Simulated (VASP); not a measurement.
# YHg2 (P6/mmm) in VASP: further runs, part 2 of 2

VASP 6.6.1. Earlier steps stand in the parts before.

## 3. Relaxation of cell and atoms, LDA

This run uses another cell than the first one, of 22.16 Å³/atom.

File INCAR:

```
SYSTEM = YHg2
PREC = Accurate
ENCUT = 600
EDIFF = 1E-7
ISMEAR = -1
SIGMA = 0.15
LREAL = .False.
LASPH = .True.
NELM = 80
ALGO = Fast
ISIF = 3
LWAVE = .False.
LCHARG = .False.
GGA = CA
IBRION = 2
NSW = 80
EDIFFG = -0.001
```

File KPOINTS:

```
Automatic mesh
0
Gamma
  12 12 12
  0 0 0
```

File POSCAR:

```
YHg2
1.0
    4.7976600706      0.0000000000      0.0000000000
   -2.3988300353      4.1548954999      0.0000000000
    0.0000000000      0.0000000000      3.3354340473
Y Hg
1 2
Direct
    0.0000000000      0.0000000000      0.0000000000
    0.3333333333      0.6666666667      0.5000000000
    0.6666666667      0.3333333333      0.5000000000
```

Potentials or basis: VASP PAW LDA potentials, release 64 (Y_sv, Hg).

The run is started by

```sh
$ cat potpaw_LDA.64/Y_sv/POTCAR potpaw_LDA.64/Hg/POTCAR > POTCAR
$ mpirun -np 1 vasp_std > vasp.out
```

OUTCAR:

```text
SYSTEM = YHg2
   PREC = Accurate
   ENCUT = 600
   EDIFF = 1E-7
   ISMEAR = -1
   LREAL = .False.
   LASPH = .True.
   NELM = 80
   ISIF = 3
   GGA = CA
   IBRION = 2
   NSW = 80
   EDIFFG = -0.001

 ion  position               nearest neighbor table
   1  0.000  0.000  0.000-   2 3.23   3 3.23   2 3.23   3 3.23   3 3.23   3 3.23   2 3.23   2 3.23
                             3 3.23   3 3.23   2 3.23   2 3.23
   2  0.333  0.667  0.500-   3 2.77   3 2.77   3 2.77   1 3.23   1 3.23   1 3.23   1 3.23   1 3.23
                             1 3.23
   3  0.667  0.333  0.500-   2 2.77   2 2.77   2 2.77   1 3.23   1 3.23   1 3.23   1 3.23   1 3.23
                             1 3.23

  LATTYP: Found a hexagonal cell.
 ALAT       =     4.7976600706
 C/A-ratio  =     0.6952210032

  Lattice vectors:

 A1 = (   4.7976600706,   0.0000000000,   0.0000000000)
 A2 = (  -2.3988300353,   4.1548954999,   0.0000000000)
 A3 = (   0.0000000000,   0.0000000000,   3.3354340473)

Analysis of symmetry for initial positions (statically):
=====================================================================
 Subroutine PRICEL returns:
 Original cell was already a primitive cell.

 Routine SETGRP: Setting up the symmetry group for a
 hexagonal supercell.

 Subroutine GETGRP returns: Found 24 space group operations
 (whereof 24 operations were pure point group operations)
 out of a pool of 24 trial point group operations.

The static configuration has the point symmetry D_6h.

Analysis of symmetry for dynamics (positions and initial velocities):
=====================================================================
 Subroutine PRICEL returns:
 Original cell was already a primitive cell.

 Routine SETGRP: Setting up the symmetry group for a
 hexagonal supercell.

 Subroutine GETGRP returns: Found 24 space group operations
 (whereof 24 operations were pure point group operations)
 out of a pool of 24 trial point group operations.

The dynamic configuration has the point symmetry D_6h.
[... 129 lines left out ...]
   IVDW    =     0    specifies the selected vdW correction
   LEPSILON=     F    determine dielectric tensor
   LRPA    =     F    only Hartree local field effects (RPA)
 conjugate gradient relaxation of ions
 non-spin polarized calculation
 RMM-DIIS sequential band-by-band and
  energy-cutoff  :      600.00
  volume of cell :       66.49
 maximum number of plane-waves:      2258
 NGX is ok and might be reduce to    40

--------------------------------------- Ionic step        1  -------------------------------------------

 number of electron      35.0000000 magnetization

 Free energy of the ion-electron system (eV)
  ---------------------------------------------------
  ext. energy  EPLUGINS =         0.00000000
  ---------------------------------------------------
  free energy    TOTEN  =       -10.70010491 eV

  energy without entropy =      -10.56958337  energy(sigma->0) =      -10.63484414

------------------------ aborting loop because EDIFF is reached ----------------------------------------

  FORCE on cell =-STRESS in cart. coord.  units (eV):
  Direction    XX          YY          ZZ          XY          YZ          ZX
  --------------------------------------------------------------------------------------
  -------------------------------------------------------------------------------------
  Total        0.4168936      0.4168936      0.3336825      0.0000000      0.0000000      0.0000000
  in kB       10.0460159     10.0460159      8.0408514      0.0000000      0.0000000      0.0000000
  external PRESSURE =       9.3776278 kB  Pullay stress =       0.0000000 kB
[... 283 lines left out ...]
--------------------------------------- Ionic step        9  -------------------------------------------

 number of electron      35.0000002 magnetization

 Free energy of the ion-electron system (eV)
  ---------------------------------------------------
  ext. energy  EPLUGINS =         0.00000000
  ---------------------------------------------------
  free energy    TOTEN  =       -10.70214552 eV

  energy without entropy =      -10.57013729  energy(sigma->0) =      -10.63614141

 E-fermi :   4.2154     XC(G=0): -11.4012

 val. band max:        4.2144989943   @ k =   0.4167   0.0833   0.0000
 cond. band min:       4.2233008264   @ k =   0.2500   0.0833   0.0833
 fundamental gap:      0.0088018321
 Fermi energy:         4.2154188939

 k-point     1 :       0.0000    0.0000    0.0000
  band No.  band energies     occupation
      1     -38.5988      2.00000
      2     -18.7495      2.00000
      3     -18.7495      2.00000
      4     -18.4357      2.00000
      5      -5.1993      2.00000
      6      -4.1667      2.00000
[... 565 lines left out ...]
     20       6.6206      0.00000
     21       6.9999      0.00000

 [... further k-points ...]

------------------------ aborting loop because EDIFF is reached ----------------------------------------

  FORCE on cell =-STRESS in cart. coord.  units (eV):
  Direction    XX          YY          ZZ          XY          YZ          ZX
  --------------------------------------------------------------------------------------
  -------------------------------------------------------------------------------------
  Total        0.0001091      0.0001091     -0.0000561      0.0000000      0.0000000      0.0000000
  in kB        0.0025996      0.0025996     -0.0013360      0.0000000      0.0000000      0.0000000
  external PRESSURE =       0.0012877 kB  Pullay stress =       0.0000000 kB
[... 18 lines left out ...]
  FREE ENERGIE OF THE ION-ELECTRON SYSTEM (eV)
  ---------------------------------------------------
  free  energy   TOTEN  =       -10.7021455207 eV

  energy  without entropy=      -10.5701372931  energy(sigma->0) =      -10.63614141

 reached required accuracy - stopping structural energy minimisation
```

OSZICAR:

```text
N       E                     dE             d eps       ncg     rms          rms(c)
DAV:   1     0.275528305303E+03    0.27553E+03   -0.19678E+04  5586   0.183E+03
DAV:   2     0.348112917370E+00   -0.27518E+03   -0.26740E+03  5751   0.432E+02
[... 113 lines left out ...]
DAV:   1    -0.107022339068E+02   -0.92869E-04   -0.18490E-03  6356   0.430E-01    0.725E-02
RMM:   2    -0.107021525457E+02    0.81361E-04   -0.24255E-04  5799   0.138E-01    0.280E-02
RMM:   3    -0.107021453828E+02    0.71629E-05   -0.42500E-05  5994   0.381E-02    0.192E-02
RMM:   4    -0.107021450754E+02    0.30734E-06   -0.11684E-05  6605   0.204E-02    0.656E-03
RMM:   5    -0.107021453986E+02   -0.32318E-06   -0.43646E-06  6625   0.125E-02    0.479E-03
RMM:   6    -0.107021454669E+02   -0.68223E-07   -0.13480E-06  6092   0.869E-03    0.146E-03
RMM:   7    -0.107021455207E+02   -0.53838E-07   -0.53796E-07  4284   0.340E-03
   9 F= -.10702146E+02 E0= -.10636141E+02  d E =-.139855E-05
```

CONTCAR:

```text
YHg2
   1.00000000000000
     4.8107771810249353    0.0000000000000000    0.0000000000000000
    -2.4053885905124677    4.1662552507525517   -0.0000000000000000
     0.0000000000000000   -0.0000000000000000    3.3537588206997859
  Y               Hg
     1     2
Direct
     0.0000000000000000    0.0000000000000000    0.0000000000000000
     0.3333333332999970    0.6666666667000030    0.5000000000000000
     0.6666666667000030    0.3333333332999970    0.5000000000000000

  0.00000000E+00  0.00000000E+00  0.00000000E+00
  0.00000000E+00  0.00000000E+00  0.00000000E+00
  0.00000000E+00  0.00000000E+00  0.00000000E+00
```

It took 12 min on 1 thread of Intel Xeon 6975P-C (Granite Rapids), shared host; peak memory 0.39 GiB.

What came out:

```yaml
Free_energy: -10.7021 eV
Relaxed_volume: 22.41 Å³/atom
Relaxed_cell: a = 4.811 Å, b = 4.811 Å, c = 3.354 Å, α = 90.00°, β = 90.00°, γ = 120.00°
Space_group_after_relaxing_to_0.1_Å: P6/mmm (No. 191)
Energy_gained_by_relaxing: 0.7 meV/atom
Ionic_steps: 9
Pressure_after_relaxing: 0.0 GPa
Band_gap_on_the_k_mesh: zero (an odd number of electrons rules out a gap without spin polarisation)
```

The path:
| step | energy change (eV) | largest force (eV/Å) | pressure (GPa) | volume (Å³) |
| --- | --- | --- | --- | --- |
| 1 | 0.0000 | 0.0000 | 0.94 | 66.49 |
| 2 | -0.0004 | 0.0000 | -0.78 | 67.74 |
| 3 | -0.0019 | 0.0000 | 0.01 | 67.15 |
| 4 | -0.0019 | 0.0000 | -0.02 | 67.16 |
| 5 | -0.0020 | 0.0000 | -0.02 | 67.19 |
| 6 | -0.0020 | 0.0000 | -0.02 | 67.22 |
| 7 | -0.0020 | 0.0000 | -0.03 | 67.24 |
| 8 | -0.0020 | 0.0000 | 0.04 | 67.19 |
| 9 | -0.0020 | 0.0000 | 0.00 | 67.22 |

Final structure:
```yaml
crystal:
  lattice:
    - [4.81078, 0.00000, 0.00000]
    - [-2.40539, 4.16626, 0.00000]
    - [0.00000, 0.00000, 3.35376]
  atoms:
    - { symbol: Y, position: [0.00000, 0.00000, 0.00000] }
    - { symbol: Hg, position: [0.33333, 0.66667, 0.50000] }
    - { symbol: Hg, position: [0.66667, 0.33333, 0.50000] }
```

Caveat: spin-orbit coupling is left out, which moves the levels of the heavy elements.
